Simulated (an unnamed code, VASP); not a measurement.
**SnO: VASP beside the unnamed code**

```
Sn O
1.0
     3.77039    0.00000    0.00000
     0.00000    3.77039    0.00000
     0.00000    0.00000    4.56337
Sn O
2 2
Direct
  0.00000 0.50000 0.25326
  0.50000 0.00000 0.74674
  0.96834 0.96834 0.00000
  0.50000 0.50000 0.00000
```

Alike in both runs: task single point; functional PBEsol; dispersion D3(BJ); k mesh 12 × 12 × 10; occupations gaussian, width 0.15 eV; no spin polarisation.

|  | VASP | unnamed code |
| --- | --- | --- |
| version | VASP 6.6.1 | unnamed code |
| potentials or method | VASP PAW PBE potentials, release 64 (Sn_d, O) | scalar-relativistic, plane waves, PAW |
| plane-wave cutoff (eV) | 600 | 420 |
| valence electrons in the cell | 40 | 40 |

```tsv
	VASP	unnamed code	unnamed code less VASP
gap on the k mesh at the Fermi level (eV)	none	none	-
pressure (GPa)	1.2	1.0	-0.23
traceless stress, the component that is largest in VASP (GPa)	-1.33	-1.27	+0.061
rms of the force components (eV/Å)	0.537	0.526	-0.0107
```

VASP's potentials were made for PBE, not for PBEsol. Atom by atom the forces differ by 0.035 eV/Å (rms over components). A gap of «none» marks a metal or a gap that the smearing closes.

How long it took:

|  | VASP | unnamed code |
| --- | --- | --- |
| wall time | not given | 27 s |
| run on | 1 core | 1 thread |
| processor | virtual AMD Turin | Intel Xeon 6975P-C (Granite Rapids) |
| launch command | `mpirun -np 1 vasp_std > vasp.out` | `dft run input.yaml --threads 1 --pin off --max-ram 2560MiB --backend cpu --events-out ev --progress --plain --runs-dir out` |

Each time is that of a single run on a host shared with other jobs, which can slow it. A time includes anything else that the run computed. The unnamed code was a development build.
